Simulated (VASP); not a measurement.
# Rh (Fm-3m) in VASP: notebook, part 2 of 2

VASP 6.6.1. The steps go on from the part before.

### 3 Single point, RPBE, non-collinear spin, zero start, spin-orbit coupling

This run uses another cell than the first one, of 14.33 Å³/atom.

INCAR

```
PREC     = Accurate       # precision mode
ENCUT    = 500            # plane-wave cutoff, eV
EDIFF    = 1E-6           # SCF threshold, eV
ISMEAR   = -1             # smearing method
SIGMA    = 0.1            # smearing width, eV
LREAL    = False          # projectors in reciprocal space
LASPH    = True           # aspherical terms in the spheres
NELM     = 200            # most SCF steps
ALGO     = Normal         # electronic algorithm
ISIF     = 2              # what is computed and relaxed
LWAVE    = False          # write WAVECAR
LCHARG   = True           # write CHGCAR
MAGMOM   = 0 0 0          # initial moments
LORBIT   = 11             # projections on sites
LSORBIT  = True           # spin-orbit coupling
GGA_COMPAT= False        
LORBMOM  = True         
LMAXMIX  = 4              # l up to which the mixer works
GGA      = RP             # functional
LVHAR    = True         
NBANDS   = 26             # bands
```

KPOINTS

```
regular mesh
0
Gamma
  14 14 14
```

POSCAR

```
Rh
1.0
    0.0000000000      1.9279397439      1.9279397439
    1.9279397439      0.0000000000      1.9279397439
    1.9279397439      1.9279397439      0.0000000000
Rh
1
Direct
    0.0000000000      0.0000000000      0.0000000000
```

Potentials or basis: VASP PAW PBE potentials, release 64 (Rh_pv).

On the command line:

```sh
cat potpaw_PBE.64/Rh_pv/POTCAR > POTCAR
mpirun -np 1 vasp_ncl > vasp.out
```

OUTCAR:

```text
PREC = Accurate
   ENCUT = 500
   EDIFF = 1E-6
   ISMEAR = -1
   LREAL = False
   LASPH = True
   NELM = 200
   ISIF = 2
   LORBIT = 11
   LSORBIT = True
   GGA = RP

 ion  position               nearest neighbor table
   1  0.000  0.000  0.000-

  LATTYP: Found a face centered cubic cell.
 ALAT       =     3.8558794878

  Lattice vectors:

 A1 = (   0.0000000000,   1.9279397439,   1.9279397439)
 A2 = (   1.9279397439,   0.0000000000,   1.9279397439)
 A3 = (   1.9279397439,   1.9279397439,   0.0000000000)

Analysis of symmetry for initial positions (statically):
=====================================================================
 Subroutine PRICEL returns:
 Original cell was already a primitive cell.

 Routine SETGRP: Setting up the symmetry group for a
 face centered cubic supercell.

 Subroutine GETGRP returns: Found 48 space group operations
 (whereof 48 operations were pure point group operations)
 out of a pool of 48 trial point group operations.

The static configuration has the point symmetry O_h .

Analysis of symmetry for dynamics (positions and initial velocities):
=====================================================================
 Subroutine PRICEL returns:
 Original cell was already a primitive cell.

 Routine SETGRP: Setting up the symmetry group for a
 face centered cubic supercell.

 Subroutine GETGRP returns: Found 48 space group operations
 (whereof 48 operations were pure point group operations)
 out of a pool of 48 trial point group operations.

The dynamic configuration has the point symmetry O_h .

Analysis of structural, dynamic, and magnetic symmetry:
=====================================================================
 Subroutine PRICEL returns:
 Original cell was already a primitive cell.

 Routine SETGRP: Setting up the symmetry group for a
 face centered cubic supercell.

 Subroutine GETGRP returns: Found 48 space group operations
 (whereof 48 operations were pure point group operations)
 out of a pool of 48 trial point group operations.

The overall configuration has the point symmetry O_h .

 Subroutine INISYM returns: Found 48 space group operations
 (whereof 48 operations are pure point group operations),
 and found     1 'primitive' translations

----------------------------------------------------------------------------------------

                                     Primitive cell

  volume of cell :      14.3321

  direct lattice vectors                    reciprocal lattice vectors
     0.000000000  1.927939744  1.927939744    -0.259344205  0.259344205  0.259344205
     1.927939744  0.000000000  1.927939744     0.259344205 -0.259344205  0.259344205
     1.927939744  1.927939744  0.000000000     0.259344205  0.259344205 -0.259344205

  length of vectors
     2.726518533  2.726518533  2.726518533     0.449197340  0.449197340  0.449197340

  position of ions in fractional coordinates (direct lattice)
     0.000000000  0.000000000  0.000000000

  ion indices of the primitive-cell ions
   primitive index   ion index
                 1           1

----------------------------------------------------------------------------------------

 KPOINTS: regular mesh

Automatic generation of k-mesh.
[... 93 lines left out ...]
   AEXX    =    0.0000 exact exchange contribution
   IVDW    =     0    specifies the selected vdW correction
   LEPSILON=     F    determine dielectric tensor
   LRPA    =     F    only Hartree local field effects (RPA)
  energy-cutoff  :      500.00
  volume of cell :       14.33
 maximum number of plane-waves:       756
   NGX =  9   NGY =  9   NGZ =  9

 number of electron      15.0000000 magnetization       0.0000000      0.0000000      0.0000000

 number of electron      14.9999997 magnetization       0.0000000     -0.0000000      0.0000000

 number of electron      14.9999997 magnetization      -0.0000000      0.0000000     -0.0000000

 Free energy of the ion-electron system (eV)
  ---------------------------------------------------
  ext. energy  EPLUGINS =         0.00000000
  ---------------------------------------------------
  free energy    TOTEN  =        -6.79536997 eV

  energy without entropy =       -6.74858343  energy(sigma->0) =       -6.77197670

 E-fermi :  11.2437     XC(G=0): -13.6624

 val. band max:       11.2226406722   @ k =  -0.2857   0.3571   0.0714
 cond. band min:      11.2489729048   @ k =   0.4286   0.2857   0.0714
 fundamental gap:      0.0263322327
 Fermi energy:        11.2437130391

 k-point     1 :       0.0000    0.0000    0.0000
  band No.  band energies     occupation
      1     -37.6374      1.00000
      2     -37.6374      1.00000
      3     -33.7929      1.00000
      4     -33.7929      1.00000
      5     -33.7929      1.00000
      6     -33.7929      1.00000
[... 685 lines left out ...]
     25      31.9896      0.00000
     26      31.9927      0.00000

 [... further k-points ...]

------------------------ aborting loop because EDIFF is reached ----------------------------------------

  FORCE on cell =-STRESS in cart. coord.  units (eV):
  Direction    XX          YY          ZZ          XY          YZ          ZX
  --------------------------------------------------------------------------------------
  -------------------------------------------------------------------------------------
  Total        0.0479524      0.0479524      0.0479524     -0.0000000     -0.0000000      0.0000000
  in kB        5.3605665      5.3605665      5.3605665     -0.0000000     -0.0000000      0.0000000
  external PRESSURE =       5.3605665 kB  Pullay stress =       0.0000000 kB

 VOLUME and BASIS-vectors are now :
 -----------------------------------------------------------------------------
  energy-cutoff  :      500.00
  volume of cell :       14.33
      direct lattice vectors                 reciprocal lattice vectors
     0.000000000  1.927939744  1.927939744    -0.259344205  0.259344205  0.259344205
     1.927939744  0.000000000  1.927939744     0.259344205 -0.259344205  0.259344205
     1.927939744  1.927939744  0.000000000     0.259344205  0.259344205 -0.259344205

 POSITION                                       TOTAL-FORCE (eV/Angst)
 -----------------------------------------------------------------------------------
      0.00000      0.00000      0.00000        -0.000000     -0.000000      0.000000
 -----------------------------------------------------------------------------------
    total drift:                                0.000000     -0.000000      0.000000

  FREE ENERGIE OF THE ION-ELECTRON SYSTEM (eV)
  ---------------------------------------------------
  free  energy   TOTEN  =        -6.7953699692 eV

  energy  without entropy=       -6.7485834268  energy(sigma->0) =       -6.77197670

 orbital moment (x)

 # of ion     p       d       tot
 ----------------------------------------
  1        -0.000  -0.000  -0.000
 ----------------------------------------
           -0.000  -0.000  -0.000

 orbital moment (y)

 # of ion     p       d       tot
 ----------------------------------------
  1        -0.000   0.000   0.000
 ----------------------------------------
           -0.000   0.000   0.000

 orbital moment (z)

 # of ion     p       d       tot
 ----------------------------------------
  1         0.000   0.000   0.000
 ----------------------------------------
            0.000   0.000   0.000

 Spin-Orbit-Coupling matrix elements

 Ion:    1  E_soc:     -0.3115977
 l=   1
     0.0000000    -0.0412938    -0.0412938
    -0.0412938     0.0000000    -0.0412938
    -0.0412938    -0.0412938     0.0000000
 l=   2
     0.0000000    -0.0018597     0.0000000    -0.0018597    -0.0087794
    -0.0018597     0.0000000    -0.0065846    -0.0018597    -0.0021949
     0.0000000    -0.0065846     0.0000000    -0.0065846     0.0000000
    -0.0018597    -0.0018597    -0.0065846     0.0000000    -0.0021949
    -0.0087794    -0.0021949     0.0000000    -0.0021949     0.0000000
 l=   3
     0.0000000     0.0000000     0.0000000     0.0000000     0.0000000     0.0000000     0.0000000
     0.0000000     0.0000000     0.0000000     0.0000000     0.0000000     0.0000000     0.0000000
     0.0000000     0.0000000     0.0000000     0.0000000     0.0000000     0.0000000     0.0000000
     0.0000000     0.0000000     0.0000000     0.0000000     0.0000000     0.0000000     0.0000000
     0.0000000     0.0000000     0.0000000     0.0000000     0.0000000     0.0000000     0.0000000
     0.0000000     0.0000000     0.0000000     0.0000000     0.0000000     0.0000000     0.0000000
     0.0000000     0.0000000     0.0000000     0.0000000     0.0000000     0.0000000     0.0000000

 total charge

# of ion       s       p       d       tot
------------------------------------------
    1        0.398   6.275   7.053  13.727

 magnetization (x)

# of ion       s       p       d       tot
------------------------------------------
    1       -0.000   0.000  -0.000  -0.000

 magnetization (y)

# of ion       s       p       d       tot
------------------------------------------
    1        0.000   0.000  -0.000   0.000

 magnetization (z)

# of ion       s       p       d       tot
------------------------------------------
    1        0.000  -0.000   0.000   0.000
```

It took 49 s on 1 thread of Intel Xeon 8481C, shared host; peak memory 0.19 GiB.

Results:

- Free energy: -6.7954 eV
- Pressure: 0.5 GPa
- Net moment: 0.00 μB per cell
- Valence electrons inside the program's atomic spheres: Rh 13.73

Moments on the atoms (μB; x, y, z):
```
Rh  0.00 0.00 0.00
```

Caveat: the PAW data sets were made with another functional, which shifts forces and pressure a little.

### 4 Single point, RPBE

This run uses another cell than the first one, of 14.33 Å³/atom.

INCAR

```
ALGO = Normal
EDIFF = 1E-6
ENCUT = 500
GGA = RP
GGA_COMPAT = F
ISIF = 2
ISMEAR = -1
LASPH = T
LCHARG = F
LREAL = F
LWAVE = F
NBANDS = 14
NELM = 120
PREC = Accurate
SIGMA = 0.1
```

KPOINTS

```
k-points
0
Gamma
  23 23 23
```

POSCAR is that of step 3.

Potentials or basis: VASP PAW PBE potentials, release 64 (Rh_pv).

On the command line:

```sh
cat potpaw_PBE.64/Rh_pv/POTCAR > POTCAR
mpirun -np 1 vasp_std > vasp.out
```

OUTCAR:

```text
EDIFF = 1E-6
   ENCUT = 500
   GGA = RP
   ISIF = 2
   ISMEAR = -1
   LASPH = T
   LREAL = F
   NELM = 120
   PREC = Accurate

 ion  position               nearest neighbor table
   1  0.000  0.000  0.000-

  LATTYP: Found a face centered cubic cell.
 ALAT       =     3.8558794878

  Lattice vectors:

 A1 = (   0.0000000000,   1.9279397439,   1.9279397439)
 A2 = (   1.9279397439,   0.0000000000,   1.9279397439)
 A3 = (   1.9279397439,   1.9279397439,   0.0000000000)

Analysis of symmetry for initial positions (statically):
=====================================================================
 Subroutine PRICEL returns:
 Original cell was already a primitive cell.

 Routine SETGRP: Setting up the symmetry group for a
 face centered cubic supercell.

 Subroutine GETGRP returns: Found 48 space group operations
 (whereof 48 operations were pure point group operations)
 out of a pool of 48 trial point group operations.

The static configuration has the point symmetry O_h .

Analysis of symmetry for dynamics (positions and initial velocities):
[... 169 lines left out ...]
      5       8.3679      2.00000
      6       8.3679      2.00000
      7       8.3679      2.00000
      8      10.3102      1.99981
      9      10.3102      1.99981
     10      27.2671      0.00000
     11      31.9771      0.00000
     12      32.5145      0.00000
     13      32.5145      0.00000
     14      32.5145      0.00000
[... 377 lines left out ...]
      1     -35.6916      2.00000
      2     -35.1604      2.00000
      3     -35.1537      2.00000
      4       5.5381      2.00000
      5       8.2498      2.00000
      6       8.3414      2.00000
      7      11.1185      1.52040
      8      11.7464      0.01182
      9      12.7556      0.00000
     10      19.4993      0.00000
     11      26.8415      0.00000
     12      31.9149      0.00000
     13      31.9786      0.00000
     14      32.1550      0.00000

 [... further k-points ...]

------------------------ aborting loop because EDIFF is reached ----------------------------------------

  FORCE on cell =-STRESS in cart. coord.  units (eV):
  Direction    XX          YY          ZZ          XY          YZ          ZX
  --------------------------------------------------------------------------------------
  -------------------------------------------------------------------------------------
  Total        0.0168252      0.0168252      0.0168252      0.0000000      0.0000000      0.0000000
  in kB        1.8808828      1.8808828      1.8808828      0.0000000      0.0000000      0.0000000
  external PRESSURE =       1.8808828 kB  Pullay stress =       0.0000000 kB

 VOLUME and BASIS-vectors are now :
 -----------------------------------------------------------------------------
  energy-cutoff  :      500.00
  volume of cell :       14.33
      direct lattice vectors                 reciprocal lattice vectors
     0.000000000  1.927939744  1.927939744    -0.259344205  0.259344205  0.259344205
     1.927939744  0.000000000  1.927939744     0.259344205 -0.259344205  0.259344205
     1.927939744  1.927939744  0.000000000     0.259344205  0.259344205 -0.259344205

 POSITION                                       TOTAL-FORCE (eV/Angst)
 -----------------------------------------------------------------------------------
      0.00000      0.00000      0.00000         0.000000     -0.000000     -0.000000
 -----------------------------------------------------------------------------------
    total drift:                               -0.000000     -0.000000     -0.000000

  FREE ENERGIE OF THE ION-ELECTRON SYSTEM (eV)
  ---------------------------------------------------
  free  energy   TOTEN  =        -6.6393710238 eV

  energy  without entropy=       -6.5912232418  energy(sigma->0) =       -6.61529713
```

stdout:

```text
POSCAR found type information on POSCAR Rh
 POSCAR found :  1 types and       1 ions
 scaLAPACK will be used
 -----------------------------------------------------------------------------
|                                                                             |
|                                                                             |
|     You enforced a specific xc type in the INCAR file but a different       |
|     I HOPE YOU KNOW WHAT YOU ARE DOING!                                     |
|                                                                             |
 -----------------------------------------------------------------------------

 LDA part: xc-table for (Slater+PW92), standard interpolation
 POSCAR, INCAR and KPOINTS ok, starting setup
 FFT: planning ... GRIDC
 FFT: planning ... GRID_SOFT
 FFT: planning ... GRID
 WAVECAR not read
 entering main loop
```

Wall time 72 s (1 thread of AMD EPYC (Zen 3), shared host); peak memory 0.14 GiB.

Results:

* Free energy: -6.6394 eV
* Pressure: 0.2 GPa
* Band gap on the k mesh: zero (an odd number of electrons rules out a gap without spin polarisation)

Levels at points of the mesh, in eV from the Fermi level:
| k point | band 4 | band 5 | band 6 | band 7 | band 8 | band 9 | band 10 | band 11 |
| --- | --- | --- | --- | --- | --- | --- | --- | --- |
| (0.00, 0.00, 0.00) | -7.61 | -2.87 | -2.87 | -2.87 | -0.92 | -0.92 | 16.03 | 20.74 |

Caveat: the PAW data sets were made with another functional, which shifts forces and pressure a little.

### 5 The runs side by side

| spin | cell | k mesh | gap on the mesh (eV) | pressure (GPa) |
| --- | --- | --- | --- | --- |
| off | a = 2.690 Å, angles 60.0°, 1 atom | 23 × 23 × 23 | none | 10.9 |
| non-collinear, zero start, SOC | a = 2.727 Å, angles 60.0°, 1 atom | 14 × 14 × 14 | - | 0.5 |
| off | a = 2.727 Å, angles 60.0°, 1 atom | 23 × 23 × 23 | none | 0.2 |

Alike in all rows: task single point; level RPBE; potentials or basis VASP PAW PBE potentials, release 64 (Rh_pv); cutoff (eV) 500; smearing fermi-dirac 0.1 eV.

Caveats: the PAW data sets were made with another functional, which shifts forces and pressure a little; the cell stands under pressure (at least some runs).

Total energies depend on the potentials used, so only differences within one code and one set of settings carry meaning.
